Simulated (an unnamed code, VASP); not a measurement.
**Mg2NCl: VASP beside the unnamed code**

```
Mg N Cl
1.0
     1.64350    0.94887    5.93196
    -1.64350    0.94887    5.93196
     0.00000   -1.89775    5.93196
Mg N Cl
2 1 1
Direct
  0.22320 0.22320 0.22320
  0.77680 0.77680 0.77680
  0.50000 0.50000 0.50000
  0.00000 0.00000 0.00000
```

Alike in both runs: functional PBEsol; k mesh 12 × 12 × 12; occupations gaussian, width 0.02 eV; no spin polarisation.

The unnamed code relaxed the structure, and its values are those at the end. VASP's run is a single point on that final structure, the one shown.

```csv
,VASP,unnamed code
version,VASP 6.6.1,unnamed code
potentials or method,"VASP PAW PBE potentials, release 64 (Mg, N, Cl)","scalar-relativistic, plane waves, PAW"
plane-wave cutoff (eV),520,420
valence electrons in the cell,16,32
```

```tsv
	VASP	unnamed code	unnamed code less VASP
gap on the k mesh at the Fermi level (eV)	2.33	2.36	+0.028
least direct gap on the mesh (eV)	2.33	2.36	+0.028
pressure (GPa)	-0.2	0.0	+0.21
rms of the force components (eV/Å)	0.019	0.000	-0.0188
```

VASP's potentials were made for PBE, not for PBEsol. VASP's potentials hold 16 valence electrons a cell and the unnamed code's 32, so a difference there can come from the potentials and not from the codes.

Run times:

- unnamed code: 82 s of wall time on 1 thread of an Arm Neoverse V1, started by `dft run input.yaml --threads 1 --pin off --max-ram 2560MiB --backend cpu --events-out ev --progress --plain --runs-dir out`.

Each run was timed once on a host shared with other jobs, which can slow it. The unnamed code's time covers its whole relaxation, of 7 steps. The unnamed code was a development build.
